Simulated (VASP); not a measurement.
# Ta (Fm-3m) in VASP: further runs

The runs below take Ta through electric field gradients, with PBE.

Program: VASP 6.6.1. These are calculated values, not measurements. Logs are shortened: lines on timing, memory, paths and dates and some standing lists are left out, and cuts for length are marked.

## Step 1: The cell of the first run

The structure is cubic, space group Fm-3m (No. 225). Conventional cell: a = 4.194 Å, b = 4.194 Å, c = 4.194 Å, α = 90.00°, β = 90.00°, γ = 90.00°. Within 3.9 Å of Ta (site symmetry m-3m) lie 12 Ta at 2.97 Å.

## Step 2: Electric field gradients, PBE (volume scaled by 0.98)

INCAR reads:

```
SYSTEM = Ta
  PREC = Accurate
  ENCUT = 400
  EDIFF = 1E-8
  ISMEAR = -1
  SIGMA = 0.05
  LREAL = .FALSE.
  LASPH = .TRUE.
  NELM = 120
  ALGO = Normal
  ISIF = 2
  LWAVE = .FALSE.
  LCHARG = .FALSE.
  GGA = PE
  LEFG = .TRUE.
  NBANDS = 12
  GGA_COMPAT = .FALSE.
```

KPOINTS reads:

```
Automatic mesh
0
G
  14 14 14
  0 0 0
```

POSCAR reads:

```
Ta
1.0
    0.0000000000      2.0971529807      2.0971529807
    2.0971529807      0.0000000000      2.0971529807
    2.0971529807      2.0971529807      0.0000000000
Ta
1
Direct
    0.0000000000      0.0000000000      0.0000000000
```

Potentials or basis: VASP PAW PBE potentials, release 64 (Ta_pv).

Started as:

```bash
> cat potpaw_PBE.64/Ta_pv/POTCAR > POTCAR
> mpirun -np 1 vasp_std > vasp.out
```

OUTCAR:

```text
SYSTEM = Ta
   PREC = Accurate
   ENCUT = 400
   EDIFF = 1E-8
   ISMEAR = -1
   LREAL = .FALSE.
   LASPH = .TRUE.
   NELM = 120
   ISIF = 2
   GGA = PE

 ion  position               nearest neighbor table
   1  0.000  0.000  0.000-

  LATTYP: Found a face centered cubic cell.
 ALAT       =     4.1943059614

  Lattice vectors:

 A1 = (   0.0000000000,   2.0971529807,   2.0971529807)
 A2 = (   2.0971529807,   0.0000000000,   2.0971529807)
 A3 = (   2.0971529807,   2.0971529807,   0.0000000000)

Analysis of symmetry for initial positions (statically):
=====================================================================
 Subroutine PRICEL returns:
 Original cell was already a primitive cell.

 Routine SETGRP: Setting up the symmetry group for a
 face centered cubic supercell.

 Subroutine GETGRP returns: Found 48 space group operations
 (whereof 48 operations were pure point group operations)
 out of a pool of 48 trial point group operations.

The static configuration has the point symmetry O_h .

Analysis of symmetry for dynamics (positions and initial velocities):
=====================================================================
 Subroutine PRICEL returns:
 Original cell was already a primitive cell.

 Routine SETGRP: Setting up the symmetry group for a
 face centered cubic supercell.

 Subroutine GETGRP returns: Found 48 space group operations
 (whereof 48 operations were pure point group operations)
 out of a pool of 48 trial point group operations.

The dynamic configuration has the point symmetry O_h .

 Subroutine INISYM returns: Found 48 space group operations
 (whereof 48 operations are pure point group operations),
 and found     1 'primitive' translations

----------------------------------------------------------------------------------------

                                     Primitive cell

  volume of cell :      18.4468

  direct lattice vectors                    reciprocal lattice vectors
     0.000000000  2.097152981  2.097152981    -0.238418468  0.238418468  0.238418468
     2.097152981  0.000000000  2.097152981     0.238418468 -0.238418468  0.238418468
     2.097152981  2.097152981  0.000000000     0.238418468  0.238418468 -0.238418468

  length of vectors
     2.965822188  2.965822188  2.965822188     0.412952899  0.412952899  0.412952899

  position of ions in fractional coordinates (direct lattice)
     0.000000000  0.000000000  0.000000000

  ion indices of the primitive-cell ions
   primitive index   ion index
                 1           1

----------------------------------------------------------------------------------------

 KPOINTS: Automatic mesh

Automatic generation of k-mesh.
 Grid dimensions read from file:
 generate k-points for:   14   14   14

 Generating k-lattice:

  Cartesian coordinates                     Fractional coordinates (reciprocal lattice)
    -0.017029891  0.017029891  0.017029891     0.071428571  0.000000000  0.000000000
     0.017029891 -0.017029891  0.017029891     0.000000000  0.071428571  0.000000000
     0.017029891  0.017029891 -0.017029891     0.000000000  0.000000000  0.071428571

  Length of vectors
     0.029496636  0.029496636  0.029496636

  Shift w.r.t. Gamma in fractional coordinates (k-lattice)
     0.000000000  0.000000000  0.000000000

 Subroutine IBZKPT returns following result:
 ===========================================

 Found    104 irreducible k-points:

 Following reciprocal coordinates:
            Coordinates               Weight
  0.000000  0.000000  0.000000      1.000000
  0.071429  0.000000  0.000000      8.000000
  0.142857  0.000000  0.000000      8.000000
  0.214286  0.000000  0.000000      8.000000
  0.285714  0.000000  0.000000      8.000000
  0.357143  0.000000  0.000000      8.000000
[... 16 lines left out ...]
  0.214286  0.142857  0.000000     24.000000
  0.285714  0.142857  0.000000     24.000000
 [... further k-points ...]
   k-points           NKPTS =    104   k-points in BZ     NKDIM =    104   number of bands    NBANDS=     12
   number of dos      NEDOS =    301   number of ions     NIONS =      1
   total plane-waves  NPLWV =   8000
   dimension x,y,z NGX =    20 NGY =   20 NGZ =   20
   dimension x,y,z NGXF=    40 NGYF=   40 NGZF=   40
   ions per type =               1
   NGX,Y,Z   is equivalent  to a cutoff of  11.21, 11.21, 11.21 a.u.
   NGXF,Y,Z  is equivalent  to a cutoff of  22.42, 22.42, 22.42 a.u.
 SYSTEM =  Ta
   PREC   = accura    normal or accurate (medium, high low for compatibility)
   ISTART =      0    job   : 0-new  1-cont  2-samecut
   ICHARG =      2    charge: 1-file 2-atom 10-const
   ISPIN  =      1    spin polarized calculation?
   LNONCOLLINEAR =      F non collinear calculations
   LSORBIT =      F    spin-orbit coupling
   LASPH  =      T    aspherical Exc in radial PAW
   ENCUT  =  400.0 eV  29.40 Ry    5.42 a.u.   4.84  4.84  4.84*2*pi/ulx,y,z
   NELM   =    120;   NELMIN=  2; NELMDL= -5     # of ELM steps
   EDIFF  = 0.1E-07   stopping-criterion for ELM
   LREAL  =      F    real-space projection
   EDIFFG = 0.1E-06   stopping-criterion for IOM
   NSW    =      0    number of steps for IOM
   IBRION =     -1    ionic relax: 0-MD 1-quasi-New 2-CG
   NFREE  =      0    steps in history (QN), initial steepest desc. (CG)
   ISIF   =      2    stress and relaxation
   ISYM   =      2    0-nonsym 1-usesym 2-fastsym
   POTIM  = 0.5000    time-step for ionic-motion
   TEBEG  =    0.0;   TEEND  =   0.0 temperature during run
   PSTRESS=    0.0 pullay stress
   NELECT =      11.0000    total number of electrons
   NUPDOWN=      -1.0000    fix difference up-down
   EMIN   =  10.00;   EMAX   =-10.00  energy-range for DOS
   EFERMI =   0.00;   METHOD = LEGACY
   ISMEAR =    -1;   SIGMA  =   0.05  broadening in eV -4-tet -1-fermi 0-gaus
   EFERMI_NEDOS =   21; number of points for ismear=-14 and -15
   IALGO  =     38    algorithm
   IMIX   =      4    mixing-type and parameters
     AMIX     =   0.40;   BMIX     =  1.00
     AMIX_MAG =   1.60;   BMIX_MAG =  1.00
  volume/ion in A,a.u.               =      18.45       124.48
  Fermi-wavevector in a.u.,A,eV,Ry     =   1.377946  2.603941 25.833870  1.898736
  Thomas-Fermi vector in A             =   2.503053
   LORBIT       =      0    0 simple, 1 ext, 2 COOP (PROOUT), +10 PAW based schemes
   GGA     = PE    functional components
   LHFCALC =     F    Hartree Fock is set to
   AEXX    =    0.0000 exact exchange contribution
   IVDW    =     0    specifies the selected vdW correction
   LEPSILON=     F    determine dielectric tensor
   LRPA    =     F    only Hartree local field effects (RPA)
 non-spin polarized calculation
  energy-cutoff  :      400.00
  volume of cell :       18.45
 maximum number of plane-waves:       344
   NGX =  9   NGY =  9   NGZ =  9

 number of electron      11.0000002 magnetization

 Free energy of the ion-electron system (eV)
  ---------------------------------------------------
  ext. energy  EPLUGINS =         0.00000000
  ---------------------------------------------------
  free energy    TOTEN  =       -11.57253961 eV

  energy without entropy =      -11.56291334  energy(sigma->0) =      -11.56772648

 E-fermi :   5.6811     XC(G=0): -12.4996

 val. band max:        5.6468425842   @ k =  -0.0714   0.0714   0.0000
 cond. band min:       5.7170157182   @ k =   0.3571   0.1429   0.0000
 fundamental gap:      0.0701731340
 Fermi energy:         5.6811386501

 k-point     1 :       0.0000    0.0000    0.0000
  band No.  band energies     occupation
      1     -27.8894      2.00000
      2     -27.8894      2.00000
      3     -27.8894      2.00000
      4      -2.5328      2.00000
      5       6.1130      0.00035
      6       6.1130      0.00035
      7       6.1130      0.00035
      8       9.1845      0.00000
      9       9.1845      0.00000
     10      18.1845      0.00000
     11      19.8691      0.00000
     12      23.1281      0.00000

 k-point     2 :       0.0714    0.0000    0.0000
  band No.  band energies     occupation
      1     -27.9468      2.00000
      2     -27.8966      2.00000
      3     -27.8966      2.00000
      4      -2.3239      2.00000
      5       5.9324      0.01306
      6       6.2118      0.00005
      7       6.2118      0.00005
      8       9.0871      0.00000
      9       9.0871      0.00000
     10      18.6216      0.00000
     11      19.8687      0.00000
     12      22.1296      0.00000

 k-point     3 :       0.1429    0.0000    0.0000
  band No.  band energies     occupation
      1     -28.1052      2.00000
      2     -27.9168      2.00000
      3     -27.9168      2.00000
      4      -1.7327      2.00000
      5       5.5050      1.94261
      6       6.4391      0.00000
      7       6.4391      0.00000
      8       8.9161      0.00000
      9       8.9161      0.00000
     10      19.5777      0.00000
     11      19.8681      0.00000
     12      20.8003      0.00000

 k-point     4 :       0.2143    0.0000    0.0000
  band No.  band energies     occupation
      1     -28.3278      2.00000
      2     -27.9458      2.00000
      3     -27.9458      2.00000
      4      -0.8754      2.00000
      5       5.0818      1.99999
      6       6.5670      0.00000
      7       6.5670      0.00000
      8       9.0011      0.00000
      9       9.0011      0.00000
     10      18.8450      0.00000
     11      19.8705      0.00000
     12      21.6193      0.00000

 k-point     5 :       0.2857    0.0000    0.0000
  band No.  band energies     occupation
      1     -28.5668      2.00000
      2     -27.9777      2.00000
      3     -27.9777      2.00000
      4       0.0213      2.00000
      5       4.9438      2.00000
      6       6.4243      0.00000
      7       6.4243      0.00000
      8       9.5734      0.00000
      9       9.5734      0.00000
     10      17.7218      0.00000
     11      19.8682      0.00000
     12      21.8955      0.00000
[... 228 lines left out ...]
      1     -28.0256      2.00000
      2     -27.9295      2.00000
      3     -27.8991      2.00000
      4      -1.9862      2.00000
      5       5.6468      1.33012
      6       6.3591      0.00000
      7       6.3861      0.00000
      8       8.7232      0.00000
      9       9.1938      0.00000
     10      19.2963      0.00000
     11      19.8679      0.00000
     12      21.4020      0.00000

 k-point    22 :       0.1429    0.1429    0.0000
  band No.  band energies     occupation
      1     -28.0995      2.00000
      2     -27.9641      2.00000
      3     -27.9641      2.00000
      4      -1.4634      2.00000
      5       5.0871      1.99999
      6       6.7787      0.00000
      7       6.7787      0.00000
      8       7.8701      0.00000
      9       9.5646      0.00000
     10      19.8678      0.00000
     11      20.3657      0.00000
     12      21.8741      0.00000

 k-point    23 :       0.2143    0.1429    0.0000
  band No.  band energies     occupation
      1     -28.2440      2.00000
      2     -28.0008      2.00000
      3     -27.9922      2.00000
      4      -0.8094      2.00000
      5       4.6626      2.00000
      6       6.8168      0.00000
      7       7.0916      0.00000
      8       7.7201      0.00000
      9       9.7666      0.00000
     10      19.8662      0.00000
     11      20.9816      0.00000
     12      21.6785      0.00000

 k-point    24 :       0.2857    0.1429    0.0000
  band No.  band energies     occupation
      1     -28.4400      2.00000
      2     -28.0370      2.00000
      3     -28.0262      2.00000
      4       0.0533      2.00000
      5       4.3443      2.00000
      6       6.2442      0.00003
      7       7.2024      0.00000
      8       8.4888      0.00000
      9      10.1916      0.00000
     10      19.7373      0.00000
     11      19.8984      0.00000
     12      22.7926      0.00000

 [... further k-points ...]
[... 5 lines left out ...]
  --------------------------------------------------------------------------------------
  -------------------------------------------------------------------------------------
  Total        0.4591046      0.4591046      0.4591046     -0.0000000     -0.0000000      0.0000000
  in kB       39.8751095     39.8751095     39.8751095     -0.0000000     -0.0000000      0.0000000
  external PRESSURE =      39.8751095 kB  Pullay stress =       0.0000000 kB

 VOLUME and BASIS-vectors are now :
 -----------------------------------------------------------------------------
  energy-cutoff  :      400.00
  volume of cell :       18.45
      direct lattice vectors                 reciprocal lattice vectors
     0.000000000  2.097152981  2.097152981    -0.238418468  0.238418468  0.238418468
     2.097152981  0.000000000  2.097152981     0.238418468 -0.238418468  0.238418468
     2.097152981  2.097152981  0.000000000     0.238418468  0.238418468 -0.238418468

 POSITION                                       TOTAL-FORCE (eV/Angst)
 -----------------------------------------------------------------------------------
      0.00000      0.00000      0.00000         0.000000     -0.000000      0.000000
 -----------------------------------------------------------------------------------
    total drift:                                0.000000      0.000000      0.000000

  FREE ENERGIE OF THE ION-ELECTRON SYSTEM (eV)
  ---------------------------------------------------
  free  energy   TOTEN  =       -11.5725396078 eV

  energy  without entropy=      -11.5629133436  energy(sigma->0) =      -11.56772648

 Electric field gradients (V/A^2)
---------------------------------------------------------------------
 ion       V_xx      V_yy      V_zz      V_xy      V_xz      V_yz
---------------------------------------------------------------------
   1       0.000    -0.000    -0.000    -0.001    -0.001    -0.001
---------------------------------------------------------------------

 Electric field gradients after diagonalization (V/A^2)
 (convention: |V_zz| > |V_xx| > |V_yy|)
----------------------------------------------------------------------
 ion       V_xx      V_yy      V_zz     asymmetry (V_yy - V_xx)/ V_zz
----------------------------------------------------------------------
   1       0.001     0.001    -0.001       0.000
----------------------------------------------------------------------

           NMR quadrupolar parameters

 Cq : quadrupolar parameter    Cq=e*Q*V_zz/h
 eta: asymmetry parameters     (V_yy - V_xx)/ V_zz
 Q  : nuclear electric quadrupole moment in mb (millibarn)
----------------------------------------------------------------------
 ion       Cq(MHz)       eta       Q (mb)
----------------------------------------------------------------------
   1      -0.000       0.000       1.000
----------------------------------------------------------------------
```

Run time: 24 s. Hardware: 1 thread of Intel Xeon 8259CL, shared host; peak memory 0.13 GiB.

What came out:

```yaml
Free_energy: -11.5725 eV
Pressure: 4.0 GPa
```

Caveat: without QUAD_EFG the Cq values of the log hold for a quadrupole moment of 1 mb, not for the nuclei; spin-orbit coupling is left out, which moves the levels of the heavy elements.

(Part 1 of 2 ends here.)
